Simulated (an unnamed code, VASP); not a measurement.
Two plane-wave programs on Sc2SiF2

```
CELL_PARAMETERS angstrom
3.51272 0.00000 0.00000
-1.75636 3.04210 0.00000
0.00000 0.00000 6.24298
ATOMIC_POSITIONS crystal
Sc 0.33333 0.66667 0.29000
Sc 0.66667 0.33333 0.71000
Si 0.00000 0.00000 0.00000
F 0.33333 0.66667 0.62000
F 0.66667 0.33333 0.38000
```

Change from the starting cell: species swapped into the Ho2SeO2 type (P-3m1, No. 164).

Alike in both runs: task relaxation of cell and atoms; functional PBE; k mesh 6 × 6 × 4; occupations gaussian, width 0.1 eV; no spin polarisation.

|  | VASP | unnamed code |
| --- | --- | --- |
| version | VASP 6.6.1 | unnamed code |
| potentials or method | VASP PAW PBE potentials, release 64 (Sc_sv, Si, F), cutoff 600 eV | scalar-relativistic, plane waves, PAW |
| valence electrons in the cell | 40 | 40 |

VASP gave:

```
gap on the k mesh at the Fermi level, each at its own relaxed structure (eV)  : none
relaxed volume (Å³/atom)                                                      : 15.53
relaxed length of the cell vector where the two differ most in proportion (Å) : 3.735
```

Problem. Which values does the unnamed code return?

Solution. gap on the k mesh at the Fermi level, each at its own relaxed structure (eV): none; relaxed volume (Å³/atom): 15.45; relaxed length of the cell vector where the two differ most in proportion (Å): 3.727.

A gap of «none» marks a metal or a gap that the smearing closes.

Noted on VASP's run: the volume moved by over 15 %.

Wall times: PBE cell relaxation in the unnamed code, 56 s on one thread of Intel Xeon at 2.5 GHz (Skylake/Cascade Lake). Each time covers all that its run computed. The hosts were shared, so the times are rough. The unnamed code was a development build.
